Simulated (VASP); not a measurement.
Input of a VASP 6.6.1 run:

File INCAR:

```
SYSTEM = Al10Cu4S
PREC = Accurate
ENCUT = 520
EDIFF = 1E-7
ISMEAR = 0
SIGMA = 0.1
LREAL = Auto
LASPH = .True.
NELM = 60
ALGO = Normal
ISIF = 2
LWAVE = .False.
LCHARG = .True.
LDIPOL = .True.
IDIPOL = 3
DIPOL = 0.5 0.5 0.477
GGA = PS
LELF = .True.
LVHAR = .True.
LVACPOTAV = .True.
NBANDS = 53
```

Contents of KPOINTS:

```
regular mesh
0
Gamma
  7 7 1
  0 0 0
```

The input POSCAR:

```
Al10Cu4S
1.0
    4.8278486175      0.0000000000      0.0000000000
   -2.4139243087      4.2377626291      0.0000000000
    0.0000000000      0.0000000000     27.4755252581
Al Cu S
10 4 1
Direct
    0.4093199579      0.8186399157      0.3093662422
    0.0906800422      0.1813600843      0.3093662422
    0.7500000000      0.5000000000      0.3585125393
    0.2500000000      0.5000000000      0.4144576744
    0.9092968340      0.8185936679      0.4642219219
    0.5907031660      0.1814063321      0.4642219219
    0.2500000000      0.5000000000      0.5162264143
    0.7500000000      0.5000000000      0.5682157419
    0.4149900839      0.8299801678      0.6189052189
    0.0850099161      0.1700198322      0.6189052189
    0.7500000000      0.0000000000      0.3864851068
    0.2500000000      0.0000000000      0.3864851068
    0.2500000000      0.0000000000      0.5408843458
    0.7500000000      0.0000000000      0.5408843458
    0.7500000000      0.5000000000      0.6523405214
```

Potentials or basis: VASP PAW PBE potentials, release 64 (Al, Cu, S).

Run with:

```console
$ cat potpaw_PBE.64/Al/POTCAR potpaw_PBE.64/Cu/POTCAR potpaw_PBE.64/S/POTCAR > POTCAR
$ mpirun -np 1 vasp_std > vasp.out
```

(1) Estimate the band gap on the k mesh.

(2) Estimate the work function of the lower face.

(3) Estimate the work function of the upper face.

(4) Estimate the largest force.

Results:

(1) zero (bands 40 and 41 overlap by 0.94 eV).

(2) 4.53 eV.

(3) 4.75 eV.

(4) 0.261 eV/Å.

Caveat: the PAW data sets were made with another functional, which shifts forces and pressure a little.

The PBEsol single point behind this (15 atoms in its input) took 33 min on one MPI rank of Intel Xeon 8259CL. The host was shared with other jobs.
